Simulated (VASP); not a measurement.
Co: single point with PBEsol

Crystal: Co.

```xyz
2
Lattice="-2.7589 2.4019 1.1629 2.4019 -2.7589 1.1629 2.0149 2.0149 -1.8167" Properties=species:S:1:pos:R:3 pbc="T T T"
Co   -0.6869    4.3597   -0.6538
Co   -0.5184    2.1763    0.2545
```

```yaml
Program: VASP 6.6.1
Task: single point
Functional: PBEsol
Potentials_or_basis: VASP PAW PBE potentials, release 64 (Co)
Cutoff: 520 eV
k_mesh: 15 × 15 × 10
Occupations: fermi-dirac, width 0.1 eV
Spin: no spin polarisation
```

* Pressure: -1.0 GPa
* Largest force: 0.005 eV/Å
* Band gap on the k mesh: zero (bands 9 and 10 overlap by 1.31 eV)

Forces in eV/Å, atoms in the order of the input:
```
Co  -0.004  0.004  0.000
Co   0.004 -0.004  0.000
```

Stress tensor (GPa, compression positive):
```
-0.99  0.06  0.01
 0.06 -0.99  0.01
 0.01  0.01 -1.09
```

Levels at points of the mesh, in eV from the Fermi level:
| k point | band 5 | band 6 | band 7 | band 8 | band 9 | band 10 | band 11 | band 12 | band 13 | band 14 |
| --- | --- | --- | --- | --- | --- | --- | --- | --- | --- | --- |
| (0.00, 0.00, 0.00) | -2.18 | -1.24 | -1.05 | -0.45 | -0.14 | 0.21 | 0.73 | 1.84 | 9.13 | 16.67 |
| (0.00, 0.00, 0.50) | -2.01 | -2.01 | -1.74 | -1.74 | 0.28 | 0.28 | 2.18 | 2.18 | 11.33 | 11.33 |

Wall time 10 min on 1 thread of Oxide Virtual Turin-like Processor, on a shared host, peak memory 0.4 GiB.

Caveat: the PAW data sets were made with another functional, which shifts forces and pressure a little; the run has no spin polarisation. Spin polarisation is off, so any magnetic state and its effect on volume and gap are missing.
